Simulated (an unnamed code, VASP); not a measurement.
## In in VASP and in the unnamed code

The input INCAR:

```
ALGO = Normal ; EDIFF = 1E-6
ENCUT = 520 ; GGA = PE
ISIF = 2 ; ISMEAR = 0
LASPH = True ; LCHARG = False
LREAL = False ; LWAVE = False
NBANDS = 20 ; NELM = 100
PREC = Accurate ; SIGMA = 0.1
```

File KPOINTS:

```
k-points
0
Gamma
  12 12 8
```

File POSCAR:

```
In
1.0
    3.3354847820      0.0000000000      0.0000000000
   -1.6677423910      2.8886145552      0.0000000000
    0.0000000000      0.0000000000      5.5091429200
In
2
Direct
    0.3434617522      0.6352848438      0.2650404521
    0.6666666700      0.3333333300      0.7500000000
```

Input for the unnamed code:

```yaml
crystal:
  lattice:
    - [3.335484782, 0.0, 0.0]
    - [-1.667742391, 2.8886145552, 0.0]
    - [0.0, 0.0, 5.50914292]
  atoms:
    - { symbol: In, position: [0.3434617522, 0.6352848438, 0.2650404521] }
    - { symbol: In, position: [0.66666667, 0.33333333, 0.75] }
basis:
  ecutwfc: 420
kpoints:
  mp_grid: { grid: [12, 12, 8] }
hamiltonian:
  xc: pbe
scf:
  occupations: { method: gaussian, width: 0.1 }
output:
  forces: true
  stress: true
  eigenvalues: true
```

Change from the starting cell: one atom moved.

Alike in both runs: task single point; functional PBE; k mesh 12 × 12 × 8; occupations gaussian, width 0.1 eV; no spin polarisation.

|  | VASP | unnamed code |
| --- | --- | --- |
| version | VASP 6.6.1 | unnamed code |
| potentials or method | VASP PAW PBE potentials, release 64 (In_d) | scalar-relativistic, plane waves, PAW |
| plane-wave cutoff (eV) | 520 | 420 |
| valence electrons in the cell | 26 | 26 |

```tsv
	VASP	unnamed code	unnamed code less VASP
gap on the k mesh at the Fermi level (eV)	none	none	-
pressure (GPa)	1.7	1.7	+0.06
traceless stress, the component that is largest in VASP (GPa)	-0.34	-0.34	-0.001
rms of the force components (eV/Å)	0.138	0.138	-0.0001
```

Atom by atom the forces differ by 0.000 eV/Å (rms over components). A gap of «none» marks a metal or a gap that the smearing closes. The functional is the same, so the differences come from potentials, cutoffs and numerics.
